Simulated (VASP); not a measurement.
# WS2 (P6_3/mmc) in VASP: relaxation of cell and atoms with r2SCAN

Aim: the relaxation of cell and atoms of WS2 with r2SCAN.

Program: VASP 6.6.1. These are calculated values, not measurements. Logs are shortened: lines on timing, memory, paths and dates and some standing lists are left out, and cuts for length are marked.

### 1 The cell of the first run

The structure is hexagonal, space group P6_3/mmc (No. 194). The conventional cell has a = 2.932 Å, b = 2.932 Å, c = 10.667 Å, α = 90.00°, β = 90.00°, γ = 120.00°. W (site symmetry -6m2) has 6 S at 2.28 Å and 6 W at 2.93 Å within 3.0 Å. S (site symmetry 3m) has 3 W at 2.28 Å and 10 S at 2.83 to 3.06 Å within 3.1 Å.

### 2 Relaxation of cell and atoms, r2SCAN, target pressure 60 GPa, at which the enthalpy is minimised

File POSCAR:

```
WS2
1.0
    2.9321390138      0.0000000000      0.0000000000
   -1.4660695069      2.5393068734      0.0000000000
    0.0000000000      0.0000000000     10.6672865543
W S
2 4
Direct
    0.3333333333      0.6666666667      0.2500000000
    0.6666666667      0.3333333333      0.7500000000
    0.3333333333      0.6666666667      0.6065293833
    0.6666666667      0.3333333333      0.1065293833
    0.3333333333      0.6666666667      0.8934706167
    0.6666666667      0.3333333333      0.3934706167
```

File INCAR.step1:

```
ALGO = Normal ; EDIFF = 1E-4
ENCUT = 600 ; GGA = PE
ISMEAR = 0 ; LASPH = True
LCHARG = False ; LREAL = False
LWAVE = True ; NELM = 80
PREC = Accurate ; SIGMA = 0.01
```

File INCAR.step2:

```
ALGO = Normal ; EDIFF = 1E-6
EDIFFG = -0.008 ; ENCUT = 600
IBRION = 2 ; ISIF = 3
ISMEAR = 0 ; ISTART = 1
LASPH = True ; LCHARG = False
LMIXTAU = True ; LREAL = False
LWAVE = False ; METAGGA = R2SCAN
NELM = 80 ; NSW = 70
PREC = Accurate ; PSTRESS = 600.0
SIGMA = 0.01
```

File KPOINTS:

```
k-points
0
Gamma
  12 12 4
```

Potentials or basis: VASP PAW PBE potentials, release 64 (W_sv, S).

Started as:

```
cat potpaw_PBE.64/W_sv/POTCAR potpaw_PBE.64/S/POTCAR > POTCAR
cp INCAR.step1 INCAR
mpirun -np 1 vasp_std > vasp.out
cp INCAR.step2 INCAR
mpirun -np 1 vasp_std > vasp.out
```

OUTCAR:

```text
EDIFF = 1E-6
   EDIFFG = -0.008
   ENCUT = 600
   IBRION = 2
   ISIF = 3
   ISMEAR = 0
   ISTART = 1
   LASPH = True
   LREAL = False
   METAGGA = R2SCAN
   NELM = 80
   NSW = 70
   PREC = Accurate
   PSTRESS = 600.0

 ion  position               nearest neighbor table
   1  0.333  0.667  0.250-   4 2.28   6 2.28   4 2.28   6 2.28   4 2.28   6 2.28
   2  0.667  0.333  0.750-   3 2.28   5 2.28   3 2.28   5 2.28   3 2.28   5 2.28
   3  0.333  0.667  0.607-   2 2.28   2 2.28   2 2.28
   4  0.667  0.333  0.107-   1 2.28   1 2.28   1 2.28
   5  0.333  0.667  0.893-   2 2.28   2 2.28   2 2.28
   6  0.667  0.333  0.393-   1 2.28   1 2.28   1 2.28

  LATTYP: Found a hexagonal cell.
 ALAT       =     2.9321390138
 C/A-ratio  =     3.6380562122

  Lattice vectors:

 A1 = (   2.9321390138,   0.0000000000,   0.0000000000)
 A2 = (  -1.4660695069,   2.5393068734,   0.0000000000)
 A3 = (   0.0000000000,   0.0000000000,  10.6672865543)

Analysis of symmetry for initial positions (statically):
=====================================================================
 Subroutine PRICEL returns:
 Original cell was already a primitive cell.

 Routine SETGRP: Setting up the symmetry group for a
 hexagonal supercell.

 Subroutine GETGRP returns: Found 24 space group operations
 (whereof 12 operations were pure point group operations)
 out of a pool of 24 trial point group operations.

The static configuration has the point symmetry D_3d.
 The point group associated with its full space group is D_6h.

Analysis of symmetry for dynamics (positions and initial velocities):
=====================================================================
 Subroutine PRICEL returns:
 Original cell was already a primitive cell.

 Routine SETGRP: Setting up the symmetry group for a
 hexagonal supercell.

 Subroutine GETGRP returns: Found 24 space group operations
 (whereof 12 operations were pure point group operations)
 out of a pool of 24 trial point group operations.

The dynamic configuration has the point symmetry D_3d.
 The point group associated with its full space group is D_6h.

 Subroutine INISYM returns: Found 24 space group operations
 (whereof 12 operations are pure point group operations),
 and found     1 'primitive' translations

----------------------------------------------------------------------------------------

                                     Primitive cell

  volume of cell :      79.4244

  direct lattice vectors                    reciprocal lattice vectors
     2.932139014  0.000000000  0.000000000     0.341047950  0.196904126  0.000000000
    -1.466069507  2.539306873  0.000000000     0.000000000  0.393808252  0.000000000
     0.000000000  0.000000000 10.667286554     0.000000000  0.000000000  0.093744552

  length of vectors
     2.932139014  2.932139014 10.667286554     0.393808252  0.393808252  0.093744552

  position of ions in fractional coordinates (direct lattice)
     0.333333333  0.666666667  0.250000000
     0.666666667  0.333333333  0.750000000
     0.333333333  0.666666667  0.606529383
     0.666666667  0.333333333  0.106529383
     0.333333333  0.666666667  0.893470617
     0.666666667  0.333333333  0.393470617

  ion indices of the primitive-cell ions
   primitive index   ion index
                 1           1
                 2           2
                 3           3
                 4           4
                 5           5
                 6           6

----------------------------------------------------------------------------------------

 KPOINTS: k-points

Automatic generation of k-mesh.
 Grid dimensions read from file:
 generate k-points for:   12   12    4

 Generating k-lattice:

  Cartesian coordinates                     Fractional coordinates (reciprocal lattice)
     0.028420663  0.016408677  0.000000000     0.083333333  0.000000000  0.000000000
     0.000000000  0.032817354  0.000000000     0.000000000  0.083333333  0.000000000
     0.000000000  0.000000000  0.023436138     0.000000000  0.000000000  0.250000000

  Length of vectors
     0.032817354  0.032817354  0.023436138

  Shift w.r.t. Gamma in fractional coordinates (k-lattice)
     0.000000000  0.000000000  0.000000000

 Subroutine IBZKPT returns following result:
 ===========================================

 Found     57 irreducible k-points:

 Following reciprocal coordinates:
            Coordinates               Weight
  0.000000  0.000000  0.000000      1.000000
  0.083333  0.000000  0.000000      6.000000
  0.166667  0.000000  0.000000      6.000000
  0.250000  0.000000  0.000000      6.000000
  0.333333  0.000000  0.000000      6.000000
  0.416667  0.000000  0.000000      6.000000
[... 16 lines left out ...]
  0.250000  0.000000  0.250000     12.000000
  0.333333  0.000000  0.250000     12.000000
 [... further k-points ...]
   k-points           NKPTS =     57   k-points in BZ     NKDIM =     57   number of bands    NBANDS=     31
   number of dos      NEDOS =    301   number of ions     NIONS =      6
   total plane-waves  NPLWV =  51840
   dimension x,y,z NGX =    24 NGY =   24 NGZ =   90
   dimension x,y,z NGXF=    48 NGYF=   48 NGZF=  180
   ions per type =               2   4
   NGX,Y,Z   is equivalent  to a cutoff of  13.61, 13.61, 14.03 a.u.
   NGXF,Y,Z  is equivalent  to a cutoff of  27.21, 27.21, 28.05 a.u.
 SYSTEM =  unknown system
   PREC   = accura    normal or accurate (medium, high low for compatibility)
   ISTART =      1    job   : 0-new  1-cont  2-samecut
   ICHARG =      0    charge: 1-file 2-atom 10-const
   ISPIN  =      1    spin polarized calculation?
   LNONCOLLINEAR =      F non collinear calculations
   LSORBIT =      F    spin-orbit coupling
   LASPH  =      T    aspherical Exc in radial PAW
   ENCUT  =  600.0 eV  44.10 Ry    6.64 a.u.   5.86  5.86 21.31*2*pi/ulx,y,z
   NELM   =     80;   NELMIN=  2; NELMDL=  0     # of ELM steps
   EDIFF  = 0.1E-05   stopping-criterion for ELM
   LREAL  =      F    real-space projection
   EDIFFG = -.8E-02   stopping-criterion for IOM
   NSW    =     70    number of steps for IOM
   IBRION =      2    ionic relax: 0-MD 1-quasi-New 2-CG
   NFREE  =      1    steps in history (QN), initial steepest desc. (CG)
   ISIF   =      3    stress and relaxation
   ISYM   =      2    0-nonsym 1-usesym 2-fastsym
   POTIM  = 0.5000    time-step for ionic-motion
   TEBEG  =    0.0;   TEEND  =   0.0 temperature during run
   PSTRESS=  600.0 pullay stress
   NELECT =      52.0000    total number of electrons
   NUPDOWN=      -1.0000    fix difference up-down
   EMIN   =  10.00;   EMAX   =-10.00  energy-range for DOS
   EFERMI =   0.00;   METHOD = LEGACY
   ISMEAR =     0;   SIGMA  =   0.01  broadening in eV -4-tet -1-fermi 0-gaus
   EFERMI_NEDOS =   21; number of points for ismear=-14 and -15
   IALGO  =     38    algorithm
   IMIX   =      4    mixing-type and parameters
     AMIX     =   0.40;   BMIX     =  1.00
     AMIX_MAG =   1.60;   BMIX_MAG =  1.00
  volume/ion in A,a.u.               =      13.24        89.33
  Fermi-wavevector in a.u.,A,eV,Ry     =   1.421537  2.686315 27.494194  2.020766
  Thomas-Fermi vector in A             =   2.542336
   LORBIT       =      0    0 simple, 1 ext, 2 COOP (PROOUT), +10 PAW based schemes
   METAGGA = R2SCAN    functional components
   LHFCALC =     F    Hartree Fock is set to
   AEXX    =    0.0000 exact exchange contribution
   IVDW    =     0    specifies the selected vdW correction
   LEPSILON=     F    determine dielectric tensor
   LRPA    =     F    only Hartree local field effects (RPA)
 conjugate gradient relaxation of ions
 non-spin polarized calculation
 Gauss-broadening in eV      SIGMA  =   0.01
  energy-cutoff  :      600.00
  volume of cell :       79.42
 maximum number of plane-waves:      2672
 NGX is ok and might be reduce to    24
   NGX = 11   NGY = 11   NGZ = 43

--------------------------------------- Ionic step        1  -------------------------------------------

 number of electron      51.9999998 magnetization

 Free energy of the ion-electron system (eV)
  ---------------------------------------------------
  ext. energy  EPLUGINS =         0.00000000
  ---------------------------------------------------
  free energy    TOTEN  =      -136.61868348 eV

  energy without entropy =     -136.61862471  energy(sigma->0) =     -136.61865410

------------------------ aborting loop because EDIFF is reached ----------------------------------------

  FORCE on cell =-STRESS in cart. coord.  units (eV):
  Direction    XX          YY          ZZ          XY          YZ          ZX
  --------------------------------------------------------------------------------------
  -------------------------------------------------------------------------------------
  Total       28.5116628     28.5116628     30.6218897      0.0000000      0.0000000      0.0000000
  in kB      575.1477451    575.1477451    617.7160195      0.0000000      0.0000000      0.0000000
  external PRESSURE =     -10.6628301 kB  Pullay stress =     600.0000000 kB

 VOLUME and BASIS-vectors are now :
 -----------------------------------------------------------------------------
  energy-cutoff  :      600.00
  volume of cell :       79.42
      direct lattice vectors                 reciprocal lattice vectors
     2.932139014  0.000000000  0.000000000     0.341047950  0.196904126  0.000000000
    -1.466069507  2.539306873  0.000000000     0.000000000  0.393808252  0.000000000
     0.000000000  0.000000000 10.667286554     0.000000000  0.000000000  0.093744552
[... 264 lines left out ...]
  FREE ENERGIE OF THE ION-ELECTRON SYSTEM (eV)
  ---------------------------------------------------
  free  energy   TOTEN  =      -135.8673102947 eV

  energy  without entropy=     -135.8672734882  energy(sigma->0) =     -135.86729189

  enthalpy is  TOTEN    =      -107.1433216392 eV   P V=       28.7239886555

--------------------------------------- Ionic step        8  -------------------------------------------

 number of electron      52.0000005 magnetization

 Free energy of the ion-electron system (eV)
  ---------------------------------------------------
  ext. energy  EPLUGINS =         0.00000000
  ---------------------------------------------------
  free energy    TOTEN  =      -135.86585325 eV

  energy without entropy =     -135.86581645  energy(sigma->0) =     -135.86583485

 E-fermi :  12.5897     XC(G=0): -13.8641

 val. band max:       12.5828159175   @ k =   0.1667   0.1667   0.0000
 cond. band min:      12.6494532112   @ k =   0.0000   0.0000   0.2500
 fundamental gap:      0.0666372936
 Fermi energy:        12.5896566210

 k-point     1 :       0.0000    0.0000    0.0000
  band No.  band energies     occupation
      1     -63.9856      2.00000
      2     -63.9856      2.00000
      3     -27.9101      2.00000
      4     -27.9081      2.00000
      5     -27.3160      2.00000
      6     -27.3160      2.00000
[... 805 lines left out ...]
     30      15.0256      0.00000
     31      15.9464      0.00000

 [... further k-points ...]
[... 5 lines left out ...]
  --------------------------------------------------------------------------------------
  -------------------------------------------------------------------------------------
  Total       28.7528981     28.7528981     28.7576420      0.0000000     -0.0000000      0.0000000
  in kB      600.6363433    600.6363433    600.7354410      0.0000000     -0.0000000      0.0000000
  external PRESSURE =       0.6693759 kB  Pullay stress =     600.0000000 kB

 VOLUME and BASIS-vectors are now :
 -----------------------------------------------------------------------------
  energy-cutoff  :      600.00
  volume of cell :       76.70
      direct lattice vectors                 reciprocal lattice vectors
     2.903550187  0.000000000 -0.000000000     0.344405964  0.198842876  0.000000000
    -1.451775093  2.514548223 -0.000000000    -0.000000000  0.397685752  0.000000000
     0.000000000 -0.000000000 10.504884806     0.000000000  0.000000000  0.095193809

 POSITION                                       TOTAL-FORCE (eV/Angst)
 -----------------------------------------------------------------------------------
     -0.00000      1.67637      2.62622         0.000000     -0.000000     -0.000000
      1.45178      0.83818      7.87866        -0.000000      0.000000     -0.000000
     -0.00000      1.67637      6.29680         0.000000     -0.000000      0.001826
      1.45178      0.83818      1.04436        -0.000000     -0.000000      0.001826
     -0.00000      1.67637      9.46053         0.000000      0.000000     -0.001826
      1.45178      0.83818      4.20808        -0.000000      0.000000     -0.001826
 -----------------------------------------------------------------------------------
    total drift:                               -0.000000      0.000000     -0.000000

  FREE ENERGIE OF THE ION-ELECTRON SYSTEM (eV)
  ---------------------------------------------------
  free  energy   TOTEN  =      -135.8658532546 eV

  energy  without entropy=     -135.8658164481  energy(sigma->0) =     -135.86583485

  enthalpy is  TOTEN    =      -107.1434173994 eV   P V=       28.7224358552

 reached required accuracy - stopping structural energy minimisation
```

Wall time 1.5 h (1 thread of Oxide Virtual Turin-like, shared host); peak memory 0.31 GiB.

What came out:

* Free energy: -135.8659 eV
* Relaxed volume: 12.78 Å³/atom
* Relaxed cell: a = 2.904 Å, b = 2.904 Å, c = 10.505 Å, α = 90.00°, β = 90.00°, γ = 120.00°
* Space group after relaxing (to 0.1 Å): P6_3/mmc (No. 194)
* Energy change on relaxing (the run minimises the enthalpy): +125.5 meV/atom
* Ionic steps: 8
* Pressure after relaxing: 60.1 GPa
* Band gap on the k mesh: zero (bands 26 and 27 overlap by 0.59 eV)

Step by step:
| step | energy change (eV) | largest force (eV/Å) | pressure (GPa) | volume (Å³) |
| --- | --- | --- | --- | --- |
| 1 | 0.0000 | 1.7510 | 58.93 | 79.42 |
| 2 | 0.2337 | 0.9101 | 48.88 | 78.41 |
| 3 | 0.0481 | 0.0466 | 52.03 | 78.76 |
| 4 | 2.6459 | 0.3720 | 81.92 | 72.37 |
| 5 | 0.7648 | 0.1118 | 60.73 | 76.70 |
| 6 | 0.7836 | 0.1145 | 60.95 | 76.65 |
| 7 | 0.7514 | 0.0143 | 60.00 | 76.70 |
| 8 | 0.7528 | 0.0018 | 60.07 | 76.70 |

Final structure:
```xyz
6
Lattice="2.9036 0.0000 0.0000 -1.4518 2.5145 0.0000 0.0000 0.0000 10.5049" Properties=species:S:1:pos:R:3 pbc="T T T"
W     0.0000    1.6764    2.6262
W     1.4518    0.8382    7.8787
S     0.0000    1.6764    6.2968
S     1.4518    0.8382    1.0444
S     0.0000    1.6764    9.4605
S     1.4518    0.8382    4.2081
```

Caveat: the cell is relaxed towards a set pressure, so the run minimises the enthalpy, not the energy; the PAW data sets were made with another functional, which shifts forces and pressure a little; spin-orbit coupling is left out, which moves the levels of the heavy elements.

The gap in the log of VASP goes by the Fermi energy; the results here count the filled bands.